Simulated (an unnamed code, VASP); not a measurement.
## Mg3Sb2 in VASP and in the unnamed code

INCAR

```
  PREC = Accurate
  ENCUT = 750
  EDIFF = 1E-6
  ISMEAR = -1
  SIGMA = 0.02
  LREAL = F
  LASPH = T
  NELM = 200
  ALGO = Normal
  ISIF = 2
  LWAVE = F
  LCHARG = T
  LNONCOLLINEAR = T
  MAGMOM = 0 0 0 0 0 0 0 0 0 0 0 0 0 0 0
  LORBIT = 11
  LSORBIT = T
  GGA_COMPAT = F
  LORBMOM = T
  GGA = PE
  LVHAR = T
  NBANDS = 75
```

File KPOINTS:

```
Automatic mesh
0
Gamma
  6 6 4
```

File POSCAR:

```
Mg3Sb2
1.0
    4.5696544430      0.0000000000      0.0000000000
   -2.2848272215      3.9574368341      0.0000000000
    0.0000000000      0.0000000000      7.2399368141
Mg Sb
3 2
Direct
    0.0000000000      0.0000000000      0.0000000000
    0.3333333333      0.6666666667      0.6336548727
    0.6666666667      0.3333333333      0.3663451273
    0.3333333333      0.6666666667      0.2287526248
    0.6666666667      0.3333333333      0.7712473752
```

Input for the unnamed code:

```yaml
crystal:
  lattice:
    - [4.569654443, 0.0, 0.0]
    - [-2.2848272215, 3.9574368341, 0.0]
    - [0.0, 0.0, 7.2399368141]
  atoms:
    - { symbol: Mg, position: [0.0, 0.0, 0.0] }
    - { symbol: Mg, position: [0.3333333333, 0.6666666667, 0.6336548727] }
    - { symbol: Mg, position: [0.6666666667, 0.3333333333, 0.3663451273] }
    - { symbol: Sb, position: [0.3333333333, 0.6666666667, 0.2287526248] }
    - { symbol: Sb, position: [0.6666666667, 0.3333333333, 0.7712473752] }
kpoints:
  mp_grid: { grid: [6, 6, 4] }
  band_path:
    path:
      - [0.0, 0.0, 0.0]
      - [0.5, 0.0, 0.0]
      - [0.3333333333, 0.3333333333, 0.0]
      - [0.0, 0.0, 0.5]
      - [0.5, 0.0, 0.5]
      - [0.3333333333, 0.3333333333, 0.5]
      - [0.0, 0.419271, 0.34375]
    npoints: 1
hamiltonian:
  xc: pbe
scf:
  occupations: { method: fermi_dirac, width: 0.02 }
  n_extra_bands: 10
magnetization:
  noncollinear: true
  spin_orbit: true
output:
  forces: true
  stress: true
  eigenvalues: true
  write_density: true
  write_potential: true
  elf: true
  volumetric_format: npy
```

Alike in both runs: task single point; functional PBE; k mesh 6 × 6 × 4; occupations fermi-dirac, width 0.02 eV; non-collinear spin, spin-orbit coupling.

|  | VASP | unnamed code |
| --- | --- | --- |
| version | VASP 6.6.1 | unnamed code |
| potentials or method | VASP PAW PBE potentials, release 64 (Mg_sv, Sb_d_GW) | plane waves, PAW |
| plane-wave cutoff (eV) | 750 | 420 |
| valence electrons in the cell | 60 | 60 |

```csv
,VASP,unnamed code,unnamed code less VASP
pressure (GPa),0.5,0.9,+0.34
"traceless stress, the component that is largest in VASP (GPa)",-0.16,-0.15,+0.007
rms of the force components (eV/Å),0.060,0.058,-0.0016
```

Atom by atom the forces differ by 0.002 eV/Å (rms over components). The functional is the same, so the differences come from potentials, cutoffs and numerics.

Run times:

|  | VASP | unnamed code |
| --- | --- | --- |
| wall time | not given | 18 s |
| run on | 1 core | 4 threads |
| processor | Intel Xeon Platinum 8559C (Emerald Rapids) | Arm Neoverse V1 |
| launch command | `mpirun -np 1 vasp_ncl > vasp.out` | `dft run input.yaml --threads 4 --pin off --max-ram 7372MiB --backend cpu --events-out ev --progress --plain --runs-dir out` |

Each run was timed once on a shared host, so it is rough. A time includes anything else that the run computed. The unnamed code was a development build.
